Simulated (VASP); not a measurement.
# MgO (Fm-3m) in VASP: a series of runs

Runs on MgO. Level: PBE. Tasks: single point.

Everything below comes from runs of VASP 6.6.1. Logs are shortened: lines on timing, memory, paths and dates and some standing lists are left out, and cuts for length are marked.

**1. The cell of the first run**

The structure is cubic, space group Fm-3m (No. 225). Conventional cell: a = 4.226 Å, b = 4.226 Å, c = 4.226 Å, α = 90.00°, β = 90.00°, γ = 90.00°. Mg (site symmetry m-3m) has 6 O at 2.11 Å within 2.8 Å. O (site symmetry m-3m) has 6 Mg at 2.11 Å within 2.8 Å.

**2. Single point, PBE**

File INCAR:

```
SYSTEM = MgO
ALGO = Normal
EDIFF = 1E-6
ENCUT = 840
GGA = PE
GGA_COMPAT = .False.
ISIF = 2
ISMEAR = 0
LASPH = .True.
LCHARG = .False.
LREAL = .False.
LWAVE = .False.
NBANDS = 15
NELM = 120
PREC = Accurate
SIGMA = 0.01
```

File KPOINTS:

```
k-points
0
Gamma
  9 9 9
  0 0 0
```

File POSCAR:

```
MgO
1.0
    0.0000000000      2.1130000000      2.1130000000
    2.1130000000      0.0000000000      2.1130000000
    2.1130000000      2.1130000000      0.0000000000
Mg O
1 1
Direct
    0.0000000000      0.0000000000      0.0000000000
    0.5000000000      0.5000000000      0.5000000000
```

Potentials or basis: VASP PAW PBE potentials, release 64 (Mg_sv, O).

Run with:

```console
cat potpaw_PBE.64/Mg_sv/POTCAR potpaw_PBE.64/O/POTCAR > POTCAR
mpirun -np 1 vasp_std > vasp.out
```

OUTCAR:

```text
SYSTEM = MgO
   EDIFF = 1E-6
   ENCUT = 840
   GGA = PE
   ISIF = 2
   ISMEAR = 0
   LASPH = .True.
   LREAL = .False.
   NELM = 120
   PREC = Accurate

 ion  position               nearest neighbor table
   1  0.000  0.000  0.000-   2 2.11   2 2.11   2 2.11   2 2.11   2 2.11   2 2.11
   2  0.500  0.500  0.500-   1 2.11   1 2.11   1 2.11   1 2.11   1 2.11   1 2.11

  LATTYP: Found a face centered cubic cell.
 ALAT       =     4.2260000000

  Lattice vectors:

 A1 = (   0.0000000000,   2.1130000000,   2.1130000000)
 A2 = (   2.1130000000,   0.0000000000,   2.1130000000)
 A3 = (   2.1130000000,   2.1130000000,   0.0000000000)

Analysis of symmetry for initial positions (statically):
=====================================================================
 Subroutine PRICEL returns:
 Original cell was already a primitive cell.

 Routine SETGRP: Setting up the symmetry group for a
 face centered cubic supercell.

 Subroutine GETGRP returns: Found 48 space group operations
 (whereof 48 operations were pure point group operations)
 out of a pool of 48 trial point group operations.

The static configuration has the point symmetry O_h .

Analysis of symmetry for dynamics (positions and initial velocities):
=====================================================================
 Subroutine PRICEL returns:
 Original cell was already a primitive cell.

 Routine SETGRP: Setting up the symmetry group for a
 face centered cubic supercell.

 Subroutine GETGRP returns: Found 48 space group operations
 (whereof 48 operations were pure point group operations)
 out of a pool of 48 trial point group operations.

The dynamic configuration has the point symmetry O_h .

 Subroutine INISYM returns: Found 48 space group operations
 (whereof 48 operations are pure point group operations),
 and found     1 'primitive' translations

----------------------------------------------------------------------------------------

                                     Primitive cell

  volume of cell :      18.8681

  direct lattice vectors                    reciprocal lattice vectors
     0.000000000  2.113000000  2.113000000    -0.236630383  0.236630383  0.236630383
     2.113000000  0.000000000  2.113000000     0.236630383 -0.236630383  0.236630383
     2.113000000  2.113000000  0.000000000     0.236630383  0.236630383 -0.236630383

  length of vectors
     2.988233257  2.988233257  2.988233257     0.409855847  0.409855847  0.409855847

  position of ions in fractional coordinates (direct lattice)
     0.000000000  0.000000000  0.000000000
     0.500000000  0.500000000  0.500000000

  ion indices of the primitive-cell ions
   primitive index   ion index
                 1           1
                 2           2

----------------------------------------------------------------------------------------

 KPOINTS: k-points

Automatic generation of k-mesh.
 Grid dimensions read from file:
 generate k-points for:    9    9    9

 Generating k-lattice:

  Cartesian coordinates                     Fractional coordinates (reciprocal lattice)
    -0.026292265  0.026292265  0.026292265     0.111111111  0.000000000  0.000000000
     0.026292265 -0.026292265  0.026292265     0.000000000  0.111111111  0.000000000
     0.026292265  0.026292265 -0.026292265     0.000000000  0.000000000  0.111111111

  Length of vectors
     0.045539539  0.045539539  0.045539539

  Shift w.r.t. Gamma in fractional coordinates (k-lattice)
     0.000000000  0.000000000  0.000000000

 Subroutine IBZKPT returns following result:
 ===========================================

 Found     35 irreducible k-points:

 Following reciprocal coordinates:
            Coordinates               Weight
  0.000000  0.000000  0.000000      1.000000
  0.111111  0.000000  0.000000      8.000000
  0.222222  0.000000  0.000000      8.000000
  0.333333  0.000000  0.000000      8.000000
  0.444444  0.000000  0.000000      8.000000
  0.111111  0.111111  0.000000      6.000000
[... 16 lines left out ...]
 -0.333333  0.333333  0.000000     12.000000
  0.444444  0.444444  0.000000      6.000000
 [... further k-points ...]
   k-points           NKPTS =     35   k-points in BZ     NKDIM =     35   number of bands    NBANDS=     15
   number of dos      NEDOS =    301   number of ions     NIONS =      2
   total plane-waves  NPLWV =  21952
   dimension x,y,z NGX =    28 NGY =   28 NGZ =   28
   dimension x,y,z NGXF=    56 NGYF=   56 NGZF=   56
   ions per type =               1   1
   NGX,Y,Z   is equivalent  to a cutoff of  15.58, 15.58, 15.58 a.u.
   NGXF,Y,Z  is equivalent  to a cutoff of  31.15, 31.15, 31.15 a.u.
 SYSTEM =  MgO
   PREC   = accura    normal or accurate (medium, high low for compatibility)
   ISTART =      0    job   : 0-new  1-cont  2-samecut
   ICHARG =      2    charge: 1-file 2-atom 10-const
   ISPIN  =      1    spin polarized calculation?
   LNONCOLLINEAR =      F non collinear calculations
   LSORBIT =      F    spin-orbit coupling
   LASPH  =      T    aspherical Exc in radial PAW
   ENCUT  =  840.0 eV  61.74 Ry    7.86 a.u.   7.06  7.06  7.06*2*pi/ulx,y,z
   NELM   =    120;   NELMIN=  2; NELMDL= -5     # of ELM steps
   EDIFF  = 0.1E-05   stopping-criterion for ELM
   LREAL  =      F    real-space projection
   EDIFFG = 0.1E-04   stopping-criterion for IOM
   NSW    =      0    number of steps for IOM
   IBRION =     -1    ionic relax: 0-MD 1-quasi-New 2-CG
   NFREE  =      0    steps in history (QN), initial steepest desc. (CG)
   ISIF   =      2    stress and relaxation
   ISYM   =      2    0-nonsym 1-usesym 2-fastsym
   POTIM  = 0.5000    time-step for ionic-motion
   TEBEG  =    0.0;   TEEND  =   0.0 temperature during run
   PSTRESS=    0.0 pullay stress
   NELECT =      16.0000    total number of electrons
   NUPDOWN=      -1.0000    fix difference up-down
   EMIN   =  10.00;   EMAX   =-10.00  energy-range for DOS
   EFERMI =   0.00;   METHOD = LEGACY
   ISMEAR =     0;   SIGMA  =   0.01  broadening in eV -4-tet -1-fermi 0-gaus
   EFERMI_NEDOS =   21; number of points for ismear=-14 and -15
   IALGO  =     38    algorithm
   IMIX   =      4    mixing-type and parameters
     AMIX     =   0.40;   BMIX     =  1.00
     AMIX_MAG =   1.60;   BMIX_MAG =  1.00
  volume/ion in A,a.u.               =       9.43        63.66
  Fermi-wavevector in a.u.,A,eV,Ry     =   1.549549  2.928223 32.668980  2.401102
  Thomas-Fermi vector in A             =   2.654340
   LORBIT       =      0    0 simple, 1 ext, 2 COOP (PROOUT), +10 PAW based schemes
   GGA     = PE    functional components
   LHFCALC =     F    Hartree Fock is set to
   AEXX    =    0.0000 exact exchange contribution
   IVDW    =     0    specifies the selected vdW correction
   LEPSILON=     F    determine dielectric tensor
   LRPA    =     F    only Hartree local field effects (RPA)
 non-spin polarized calculation
 Gauss-broadening in eV      SIGMA  =   0.01
  energy-cutoff  :      840.00
  volume of cell :       18.87
 maximum number of plane-waves:      1053
   NGX = 15   NGY = 15   NGZ = 15

 number of electron      15.9999996 magnetization

 Free energy of the ion-electron system (eV)
  ---------------------------------------------------
  ext. energy  EPLUGINS =         0.00000000
  ---------------------------------------------------
  free energy    TOTEN  =       -11.87993143 eV

  energy without entropy =      -11.87993143  energy(sigma->0) =      -11.87993143

 E-fermi :   2.9047     XC(G=0): -11.3413

 val. band max:        2.8445505215   @ k =   0.0000   0.0000   0.0000
 cond. band min:       7.4887791143   @ k =   0.0000   0.0000   0.0000
 fundamental gap:      4.6442285928
 Fermi energy:         2.9046782790

 k-point     1 :       0.0000    0.0000    0.0000
  band No.  band energies     occupation
      1     -69.4579      2.00000
      2     -36.1838      2.00000
      3     -36.1838      2.00000
      4     -36.1838      2.00000
      5     -14.3538      2.00000
      6       2.8446      2.00000
      7       2.8446      2.00000
      8       2.8446      2.00000
      9       7.4888      0.00000
     10      18.5942      0.00000
     11      18.5942      0.00000
     12      18.5942      0.00000
     13      22.4810      0.00000
     14      24.2508      0.00000
     15      24.2508      0.00000

 k-point     2 :       0.1111    0.0000    0.0000
  band No.  band energies     occupation
      1     -69.4568      2.00000
      2     -36.1936      2.00000
      3     -36.1848      2.00000
      4     -36.1848      2.00000
      5     -14.2227      2.00000
      6       2.0668      2.00000
      7       2.7632      2.00000
      8       2.7632      2.00000
      9       8.2412      0.00000
     10      17.1547      0.00000
     11      18.8810      0.00000
     12      18.8810      0.00000
     13      23.4093      0.00000
     14      23.4093      0.00000
     15      24.3608      0.00000

 k-point     3 :       0.2222    0.0000    0.0000
  band No.  band energies     occupation
      1     -69.4545      2.00000
      2     -36.2185      2.00000
      3     -36.1874      2.00000
      4     -36.1874      2.00000
      5     -13.8715      2.00000
      6       0.5824      2.00000
      7       2.5650      2.00000
      8       2.5650      2.00000
      9       9.5667      0.00000
     10      15.5955      0.00000
     11      19.3776      0.00000
     12      19.3776      0.00000
     13      22.8115      0.00000
     14      22.8115      0.00000
     15      24.8972      0.00000
[... 343 lines left out ...]
 k-point    23 :      -0.3333    0.3333    0.0000
  band No.  band energies     occupation
      1     -69.4476      2.00000
      2     -36.2381      2.00000
      3     -36.2339      2.00000
      4     -36.2007      2.00000
      5     -12.8617      2.00000
      6      -0.3374      2.00000
      7      -0.1675      2.00000
      8       1.8607      2.00000
      9      13.0915      0.00000
     10      14.9765      0.00000
     11      15.2638      0.00000
     12      20.5075      0.00000
     13      21.5558      0.00000
     14      25.9431      0.00000
     15      30.2327      0.00000

 k-point    24 :       0.4444    0.4444    0.0000
  band No.  band energies     occupation
      1     -69.4473      2.00000
      2     -36.2526      2.00000
      3     -36.2108      2.00000
      4     -36.2108      2.00000
      5     -12.8972      2.00000
      6      -1.1014      2.00000
      7       1.5520      2.00000
      8       1.5520      2.00000
      9      12.0590      0.00000
     10      12.7162      0.00000
     11      15.8585      0.00000
     12      21.5982      0.00000
     13      21.5982      0.00000
     14      28.2111      0.00000
     15      29.2170      0.00000

 [... further k-points ...]

------------------------ aborting loop because EDIFF is reached ----------------------------------------

  FORCE on cell =-STRESS in cart. coord.  units (eV):
  Direction    XX          YY          ZZ          XY          YZ          ZX
  --------------------------------------------------------------------------------------
  -------------------------------------------------------------------------------------
  Total        0.3688041      0.3688041      0.3688041      0.0000000      0.0000000      0.0000000
  in kB       31.3168363     31.3168363     31.3168363      0.0000000      0.0000000      0.0000000
  external PRESSURE =      31.3168363 kB  Pullay stress =       0.0000000 kB

 VOLUME and BASIS-vectors are now :
 -----------------------------------------------------------------------------
  energy-cutoff  :      840.00
  volume of cell :       18.87
      direct lattice vectors                 reciprocal lattice vectors
     0.000000000  2.113000000  2.113000000    -0.236630383  0.236630383  0.236630383
     2.113000000  0.000000000  2.113000000     0.236630383 -0.236630383  0.236630383
     2.113000000  2.113000000  0.000000000     0.236630383  0.236630383 -0.236630383

 POSITION                                       TOTAL-FORCE (eV/Angst)
 -----------------------------------------------------------------------------------
      0.00000      0.00000      0.00000        -0.000000     -0.000000     -0.000000
      2.11300      2.11300      2.11300         0.000000      0.000000      0.000000
 -----------------------------------------------------------------------------------
    total drift:                                0.000000      0.000000      0.000000

  FREE ENERGIE OF THE ION-ELECTRON SYSTEM (eV)
  ---------------------------------------------------
  free  energy   TOTEN  =       -11.8799314276 eV

  energy  without entropy=      -11.8799314276  energy(sigma->0) =      -11.87993143
```

Run time: 11 s. Hardware: 1 thread of AMD EPYC 7R13 (Zen 3), shared host; peak memory 0.13 GiB.

What came out:

* Free energy: -11.8799 eV
* Pressure: 3.1 GPa
* Band gap on the k mesh: 4.64 eV

Levels at points of the mesh, in eV from the valence-band top:
```
           k point  band 5  band 6  band 7  band 8  band 9  band 10  band 11  band 12
(0.00, 0.00, 0.00)  -17.20    0.00    0.00    0.00    4.64    15.75    15.75    15.75
```

Caveat: the cell stands under pressure. PBE gaps usually lie below the measured ones, often by a third to a half.

(Part 1 of 2 ends here.)
